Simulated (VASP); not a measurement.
# TmI4: single point with PBE

TmI4:

```xyz
10
Lattice="6.8183 0.0000 0.0000 -3.4092 5.9048 0.0000 0.0000 0.0000 11.7673" Properties=species:S:1:pos:R:3 pbc="T T T"
Tm    0.0000    0.0000    8.8232
Tm    0.0000    0.0000    2.9441
I     1.7053    2.9520    8.8094
I     3.4092    0.0008    8.8094
I     5.1130    2.9520    8.8094
I     1.7039    2.9528    2.9578
I    -1.7039    2.9528    2.9578
I     0.0000    5.9040    2.9578
I     0.0000    0.0000    0.0000
I     0.0000    0.0000    5.8836
```

The cell was generated, and may not be a known phase.

```yaml
Program: VASP 6.6.1
Task: single point
Functional: PBE
Potentials_or_basis: VASP PAW PBE potentials, release 64 (Tm_3, I), 4f in core
Cutoff: 500 eV
k_mesh: 3 × 3 × 2
Occupations: gaussian, width 0.2 eV
Spin: no spin polarisation
```

```
Pressure               : -0.1 GPa
Largest force          : 0.011 eV/Å
Band gap on the k mesh : zero (bands 37 and 38 overlap by 1.11 eV)
```

Forces in eV/Å, atoms in the order of the input:
```
Tm   0.000  0.000  0.002
Tm   0.000  0.000 -0.002
I   -0.007  0.004  0.007
I    0.000 -0.008  0.007
I    0.007  0.004  0.007
I    0.007 -0.004 -0.007
I   -0.007 -0.004 -0.007
I    0.000  0.008 -0.007
I    0.000  0.000  0.000
I    0.000  0.000  0.000
```

Stress tensor (GPa, compression positive):
```
-0.17  0.00  0.00
 0.00 -0.17  0.00
 0.00  0.00 -0.08
```

Levels at points of the mesh, in eV from the Fermi level:
```csv
k point,band 34,band 35,band 36,band 37,band 38,band 39,band 40,band 41,band 42,band 43
"(0.00, 0.00, 0.00)",-1.04,-0.11,0.16,0.27,0.27,0.28,0.28,0.37,0.37,1.01
"(0.00, 0.00, 0.50)",-1.04,0.10,0.11,0.27,0.27,0.27,0.27,1.02,1.02,1.02
```

Run time: 120 s on 1 thread of AMD EPYC 9R45 96-Core Processor (Zen 5), with other jobs on the host, peak memory 0.5 GiB.

Caveat: spin-orbit coupling is left out, which moves the levels of the heavy elements; the 4f electrons are frozen in the core, so they carry no moment and show no levels; the run has no spin polarisation. Spin polarisation is off, so any magnetic state and its effect on volume and gap are missing.
